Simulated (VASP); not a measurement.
Wanted: the native input for a VASP 6.6.1 run.

| Property | Result |
| --- | --- |
| Task | single point |
| Functional | PBEsol |
| Potentials or basis | VASP PAW PBE potentials, release 64 (Cd, F) |
| Cutoff | 600 eV |
| k mesh | 8 × 8 × 8 |
| Occupations | gaussian, width 0.02 eV |
| Spin | no spin polarisation |
| Dipole correction | no |
| Further INCAR settings | ALGO = Normal; EDIFF = 1e-06; NBANDS = 20 |

The structure of CdF2 lies in POSCAR:

```
CdF2
1.0
    0.0000000000      2.9583305434      2.9583305434
    2.9583305434      0.0000000000      2.9583305434
    2.9583305434      2.9583305434      0.0000000000
Cd F
1 2
Direct
    0.0000000000      0.0000000000      0.0000000000
    0.2500000000      0.2500000000      0.2500000000
    0.7500000000      0.7500000000      0.7500000000
```

This cell differs from its parent crystal: Hg replaced by Cd, lengths x 1.029, strained.

One way to write it, as run:

INCAR

```
PREC = Accurate
ENCUT = 600
EDIFF = 1E-6
ISMEAR = 0
SIGMA = 0.02
LREAL = False
LASPH = True
NELM = 120
ALGO = Normal
ISIF = 2
LWAVE = False
LCHARG = False
GGA = PS
NBANDS = 20
GGA_COMPAT = False
```

KPOINTS

```
regular mesh
0
Gamma
  8 8 8
```

Potentials or basis: VASP PAW PBE potentials, release 64 (Cd, F).

Launch:

```console
$ cat potpaw_PBE.64/Cd/POTCAR potpaw_PBE.64/F/POTCAR > POTCAR
$ mpirun -np 1 vasp_std > vasp.out
```

Results of the run:

The pressure is -15.4 GPa. The band gap on the k mesh is 2.00 eV (least direct gap 2.48 eV).

Caveat: the cell differs from its parent crystal (Hg replaced by Cd, lengths x 1.029, strained); the cell stands under tension; the PAW data sets were made with another functional, which shifts forces and pressure a little.

Wall time 65 s on 1 thread of Intel Xeon 8259CL, with other jobs on the host, peak memory 0.22 GiB.
